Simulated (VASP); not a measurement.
# InOs (R-3m) in VASP: a series of runs, part 2 of 2

VASP 6.6.1. Earlier steps stand in the parts before.

### Step 4. Single point, PBE

INCAR

```
ALGO = Fast
EDIFF = 1E-7
ENCUT = 520
GGA = PE
ISIF = 2
ISMEAR = 0
LASPH = T
LCHARG = F
LREAL = F
LWAVE = F
NBANDS = 18
NELM = 60
PREC = Accurate
SIGMA = 0.1
```

KPOINTS

```
k-points
0
Gamma
  24 24 24
```

POSCAR

```
InOs
1.0
    1.5069828785      0.8700569706      4.4223679834
   -1.5069828785      0.8700569706      4.4223679834
    0.0000000000     -1.7401139412      4.4223679834
In Os
1 1
Direct
    0.0000000000      0.0000000000      0.0000000000
    0.5000000000      0.5000000000      0.5000000000
```

Potentials or basis: VASP PAW PBE potentials, release 64 (In_d, Os).

On the command line:

```console
$ cat potpaw_PBE.64/In_d/POTCAR potpaw_PBE.64/Os/POTCAR > POTCAR
$ mpirun -np 1 vasp_std > vasp.out
```

OUTCAR:

```text
EDIFF = 1E-7
   ENCUT = 520
   GGA = PE
   ISIF = 2
   ISMEAR = 0
   LASPH = T
   LREAL = F
   NELM = 60
   PREC = Accurate

 ion  position               nearest neighbor table
   1  0.000  0.000  0.000-   2 2.81   2 2.81   2 2.81   2 2.81   2 2.81   2 2.81
   2  0.500  0.500  0.500-   1 2.81   1 2.81   1 2.81   1 2.81   1 2.81   1 2.81

  LATTYP: Found a trigonal (rhomboedric) cell.
 ALAT       =     4.7524030878
 COS(alpha) =     0.7988962851

  Lattice vectors:

 A1 = (   1.5069828785,   0.8700569706,   4.4223679834)
 A2 = (  -1.5069828785,   0.8700569706,   4.4223679834)
 A3 = (   0.0000000000,  -1.7401139412,   4.4223679834)

Analysis of symmetry for initial positions (statically):
=====================================================================
 Subroutine PRICEL returns:
 Original cell was already a primitive cell.

 Routine SETGRP: Setting up the symmetry group for a
 trigonal (rhombohedral) supercell.

 Subroutine GETGRP returns: Found 12 space group operations
 (whereof 12 operations were pure point group operations)
 out of a pool of 12 trial point group operations.

The static configuration has the point symmetry D_3d.

Analysis of symmetry for dynamics (positions and initial velocities):
=====================================================================
 Subroutine PRICEL returns:
 Original cell was already a primitive cell.

 Routine SETGRP: Setting up the symmetry group for a
 trigonal (rhombohedral) supercell.

 Subroutine GETGRP returns: Found 12 space group operations
 (whereof 12 operations were pure point group operations)
 out of a pool of 12 trial point group operations.

The dynamic configuration has the point symmetry D_3d.

 Subroutine INISYM returns: Found 12 space group operations
 (whereof 12 operations are pure point group operations),
 and found     1 'primitive' translations

----------------------------------------------------------------------------------------

                                     Primitive cell

  volume of cell :      34.7906

  direct lattice vectors                    reciprocal lattice vectors
     1.506982878  0.870056971  4.422367983     0.331788773  0.191558337  0.075374400
    -1.506982878  0.870056971  4.422367983    -0.331788773  0.191558337  0.075374400
     0.000000000 -1.740113941  4.422367983     0.000000000 -0.383116675  0.075374400

  length of vectors
     4.752403088  4.752403088  4.752403088     0.390460864  0.390460864  0.390460864

  position of ions in fractional coordinates (direct lattice)
     0.000000000  0.000000000  0.000000000
     0.500000000  0.500000000  0.500000000

  ion indices of the primitive-cell ions
   primitive index   ion index
                 1           1
                 2           2

----------------------------------------------------------------------------------------

 KPOINTS: k-points

Automatic generation of k-mesh.
 Grid dimensions read from file:
 generate k-points for:   24   24   24

 Generating k-lattice:

  Cartesian coordinates                     Fractional coordinates (reciprocal lattice)
     0.013824532  0.007981597  0.003140600     0.041666667 -0.000000000  0.000000000
    -0.013824532  0.007981597  0.003140600    -0.000000000  0.041666667  0.000000000
     0.000000000 -0.015963195  0.003140600     0.000000000  0.000000000  0.041666667

  Length of vectors
     0.016269203  0.016269203  0.016269203

  Shift w.r.t. Gamma in fractional coordinates (k-lattice)
     0.000000000  0.000000000  0.000000000

 Subroutine IBZKPT returns following result:
 ===========================================

 Found   1313 irreducible k-points:

 Following reciprocal coordinates:
            Coordinates               Weight
  0.000000  0.000000  0.000000      1.000000
  0.041667 -0.000000  0.000000      6.000000
  0.083333 -0.000000  0.000000      6.000000
  0.125000 -0.000000  0.000000      6.000000
  0.166667 -0.000000  0.000000      6.000000
  0.208333  0.000000  0.000000      6.000000
[... 16 lines left out ...]
  0.416667  0.041667 -0.000000     12.000000
  0.458333  0.041667  0.000000     12.000000
 [... further k-points ...]
   k-points           NKPTS =   1313   k-points in BZ     NKDIM =   1313   number of bands    NBANDS=     18
   number of dos      NEDOS =    301   number of ions     NIONS =      2
   total plane-waves  NPLWV =  46656
   dimension x,y,z NGX =    36 NGY =   36 NGZ =   36
   dimension x,y,z NGXF=    72 NGYF=   72 NGZF=   72
   ions per type =               1   1
   NGX,Y,Z   is equivalent  to a cutoff of  12.59, 12.59, 12.59 a.u.
   NGXF,Y,Z  is equivalent  to a cutoff of  25.19, 25.19, 25.19 a.u.
 SYSTEM =  unknown system
   PREC   = accura    normal or accurate (medium, high low for compatibility)
   ISTART =      0    job   : 0-new  1-cont  2-samecut
   ICHARG =      2    charge: 1-file 2-atom 10-const
   ISPIN  =      1    spin polarized calculation?
   LNONCOLLINEAR =      F non collinear calculations
   LSORBIT =      F    spin-orbit coupling
   LASPH  =      T    aspherical Exc in radial PAW
   ENCUT  =  520.0 eV  38.22 Ry    6.18 a.u.   8.84  8.84  8.84*2*pi/ulx,y,z
   NELM   =     60;   NELMIN=  2; NELMDL= -5     # of ELM steps
   EDIFF  = 0.1E-06   stopping-criterion for ELM
   LREAL  =      F    real-space projection
   EDIFFG = 0.1E-05   stopping-criterion for IOM
   NSW    =      0    number of steps for IOM
   IBRION =     -1    ionic relax: 0-MD 1-quasi-New 2-CG
   NFREE  =      0    steps in history (QN), initial steepest desc. (CG)
   ISIF   =      2    stress and relaxation
   ISYM   =      2    0-nonsym 1-usesym 2-fastsym
   POTIM  = 0.5000    time-step for ionic-motion
   TEBEG  =    0.0;   TEEND  =   0.0 temperature during run
   PSTRESS=    0.0 pullay stress
   NELECT =      21.0000    total number of electrons
   NUPDOWN=      -1.0000    fix difference up-down
   EMIN   =  10.00;   EMAX   =-10.00  energy-range for DOS
   EFERMI =   0.00;   METHOD = LEGACY
   ISMEAR =     0;   SIGMA  =   0.10  broadening in eV -4-tet -1-fermi 0-gaus
   EFERMI_NEDOS =   21; number of points for ismear=-14 and -15
   IALGO  =     68    algorithm
   IMIX   =      4    mixing-type and parameters
     AMIX     =   0.40;   BMIX     =  1.00
     AMIX_MAG =   1.60;   BMIX_MAG =  1.00
  volume/ion in A,a.u.               =      17.40       117.39
  Fermi-wavevector in a.u.,A,eV,Ry     =   1.383547  2.614525 26.044299  1.914202
  Thomas-Fermi vector in A             =   2.508135
   LORBIT       =      0    0 simple, 1 ext, 2 COOP (PROOUT), +10 PAW based schemes
   GGA     = PE    functional components
   LHFCALC =     F    Hartree Fock is set to
   AEXX    =    0.0000 exact exchange contribution
   IVDW    =     0    specifies the selected vdW correction
   LEPSILON=     F    determine dielectric tensor
   LRPA    =     F    only Hartree local field effects (RPA)
 non-spin polarized calculation
 RMM-DIIS sequential band-by-band and
 Gauss-broadening in eV      SIGMA  =   0.10
  energy-cutoff  :      520.00
  volume of cell :       34.79
 maximum number of plane-waves:       958
   NGX = 17   NGY = 17   NGZ = 17

 number of electron      21.0000000 magnetization

 Free energy of the ion-electron system (eV)
  ---------------------------------------------------
  ext. energy  EPLUGINS =         0.00000000
  ---------------------------------------------------
  free energy    TOTEN  =       -12.51791302 eV

  energy without entropy =      -12.50612284  energy(sigma->0) =      -12.51201793

 E-fermi :   9.4601     XC(G=0): -12.5468

 val. band max:        9.4591337103   @ k =   0.5000   0.3750   0.0833
 cond. band min:       9.4603547083   @ k =   0.2083   0.1667   0.0417
 fundamental gap:      0.0012209980
 Fermi energy:         9.4600974483

 k-point     1 :       0.0000    0.0000    0.0000
  band No.  band energies     occupation
      1      -5.4030      2.00000
      2      -5.3509      2.00000
      3      -5.3509      2.00000
      4      -4.8707      2.00000
      5      -4.8707      2.00000
      6      -1.4329      2.00000
[... 10 lines left out ...]
     17      22.6436      0.00000
     18      26.3006      0.00000
[... 463 lines left out ...]
 k-point    24 :       0.4583    0.0417    0.0000
  band No.  band energies     occupation
      1      -5.6456      2.00000
      2      -5.2553      2.00000
      3      -4.9425      2.00000
      4      -4.8420      2.00000
      5      -4.7266      2.00000
      6       3.2092      2.00000
[... 10 lines left out ...]
     17      20.8757      0.00000
     18      21.3222      0.00000

 [... further k-points ...]

------------------------ aborting loop because EDIFF is reached ----------------------------------------

  FORCE on cell =-STRESS in cart. coord.  units (eV):
  Direction    XX          YY          ZZ          XY          YZ          ZX
  --------------------------------------------------------------------------------------
  -------------------------------------------------------------------------------------
  Total        0.0142746      0.0142746     -0.0569328      0.0000000     -0.0000000      0.0000000
  in kB        0.6573724      0.6573724     -2.6218680      0.0000000     -0.0000000      0.0000000
  external PRESSURE =      -0.4357077 kB  Pullay stress =       0.0000000 kB

 VOLUME and BASIS-vectors are now :
 -----------------------------------------------------------------------------
  energy-cutoff  :      520.00
  volume of cell :       34.79
      direct lattice vectors                 reciprocal lattice vectors
     1.506982878  0.870056971  4.422367983     0.331788773  0.191558337  0.075374400
    -1.506982878  0.870056971  4.422367983    -0.331788773  0.191558337  0.075374400
     0.000000000 -1.740113941  4.422367983     0.000000000 -0.383116675  0.075374400

 POSITION                                       TOTAL-FORCE (eV/Angst)
 -----------------------------------------------------------------------------------
      0.00000      0.00000      0.00000         0.000000      0.000000      0.000000
      0.00000      0.00000      6.63355         0.000000     -0.000000     -0.000000
 -----------------------------------------------------------------------------------
    total drift:                                0.000000      0.000000     -0.000000

  FREE ENERGIE OF THE ION-ELECTRON SYSTEM (eV)
  ---------------------------------------------------
  free  energy   TOTEN  =       -12.5179130177 eV

  energy  without entropy=      -12.5061228390  energy(sigma->0) =      -12.51201793
```

OSZICAR:

```text
N       E                     dE             d eps       ncg     rms          rms(c)
DAV:   1     0.155184217872E+03    0.15518E+03   -0.97866E+03 48598   0.149E+03
DAV:   2    -0.772003787227E+00   -0.15596E+03   -0.14899E+03 48062   0.372E+02
DAV:   3    -0.127870816440E+02   -0.12015E+02   -0.11691E+02 53738   0.103E+02
DAV:   4    -0.130992264435E+02   -0.31214E+00   -0.31101E+00 57662   0.157E+01
DAV:   5    -0.131098980947E+02   -0.10672E-01   -0.10670E-01 64230   0.286E+00    0.110E+01
RMM:   6    -0.126420130319E+02    0.46789E+00   -0.51816E-01 53894   0.614E+00    0.447E+00
RMM:   7    -0.125344336777E+02    0.10758E+00   -0.17369E-01 59591   0.415E+00    0.209E+00
RMM:   8    -0.125182907317E+02    0.16143E-01   -0.83454E-02 61363   0.205E+00    0.346E-01
RMM:   9    -0.125175701367E+02    0.72060E-03   -0.13434E-02 66367   0.148E+00    0.211E-01
RMM:  10    -0.125178870127E+02   -0.31688E-03   -0.48155E-03 72178   0.536E-01    0.185E-01
RMM:  11    -0.125178861817E+02    0.83099E-06   -0.64852E-04 72329   0.230E-01    0.875E-02
RMM:  12    -0.125179127113E+02   -0.26530E-04   -0.24976E-04 78630   0.100E-01    0.726E-02
RMM:  13    -0.125179127829E+02   -0.71625E-07   -0.38304E-05 78228   0.423E-02    0.377E-02
RMM:  14    -0.125179133268E+02   -0.54387E-06   -0.96661E-06 77922   0.207E-02    0.218E-02
RMM:  15    -0.125179132656E+02    0.61191E-07   -0.17312E-06 68820   0.854E-03    0.179E-02
RMM:  16    -0.125179128660E+02    0.39955E-06   -0.79581E-07 56941   0.827E-03    0.139E-02
RMM:  17    -0.125179130395E+02   -0.17346E-06   -0.22479E-07 42136   0.501E-03    0.736E-03
RMM:  18    -0.125179130177E+02    0.21830E-07   -0.78430E-08 31160   0.261E-03
   1 F= -.12517913E+02 E0= -.12512018E+02  d E =-.117902E-01
```

stdout:

```text
POSCAR found type information on POSCAR InOs
 POSCAR found :  2 types and       2 ions
 scaLAPACK will be used
 LDA part: xc-table for (Slater+PW92), standard interpolation
[... 30 lines left out ...]
 num prob  num prob  num prob  num prob  num prob  num prob  num prob  num prob  num prob  num prob  num prob  num prob  num prob  num prob WARNING in EDDRMM: call to ZHEGV failed, returncode =   8  4     16
 num prob WARNING in EDDRMM: call to ZHEGV failed, returncode =   6  3     17
 num prob  num prob  num prob  num prob  num prob  num prob  num prob  num prob  num prob  num prob WARNING in EDDRMM: call to ZHEGV failed, returncode =   8  4     16
 num prob  num prob  num prob  num prob  num prob  num prob  num prob  num prob RMM:  18    -0.125179130177E+02    0.21830E-07   -0.78430E-08 31160   0.261E-03
```

Run time: 14 min. Hardware: 1 thread of Intel Xeon 6975P-C (Granite Rapids), shared host; peak memory 0.94 GiB.

What came out:

```
Free energy            : -12.5179 eV
Pressure               : 0.0 GPa
Band gap on the k mesh : zero (an odd number of electrons rules out a gap without spin polarisation)
```

Caveat: spin-orbit coupling is left out, which moves the levels of the heavy elements.

### Step 5. Summary

| cell | k mesh | smearing | gap on the mesh (eV) | pressure (GPa) |
| --- | --- | --- | --- | --- |
| a = 4.792 Å, angles 36.4°, 2 atoms, atomic positions A | 6 × 6 × 6 | gaussian 0.1 eV | none | -0.2 |
| a = 3.014, b = 4.752, c = 5.220 Å, angles 100.5, 90.0, 108.5°, 4 atoms, atomic positions B | 8 × 8 × 4 | gaussian 0.2 eV | none | 0.0 |
| a = 4.752 Å, angles 37.0°, 2 atoms, atomic positions A | 24 × 24 × 24 | gaussian 0.1 eV | none | 0.0 |

Alike in all rows: task single point; level PBE; potentials or basis VASP PAW PBE potentials, release 64 (In_d, Os); no spin polarisation; cutoff (eV) 520.

Caveats: some runs use coarse meshes; spin-orbit coupling is left out, which moves the levels of the heavy elements.

Absolute energies hang on the potentials; compare differences alone.

The gap in the log of VASP goes by the Fermi energy; the results here count the filled bands.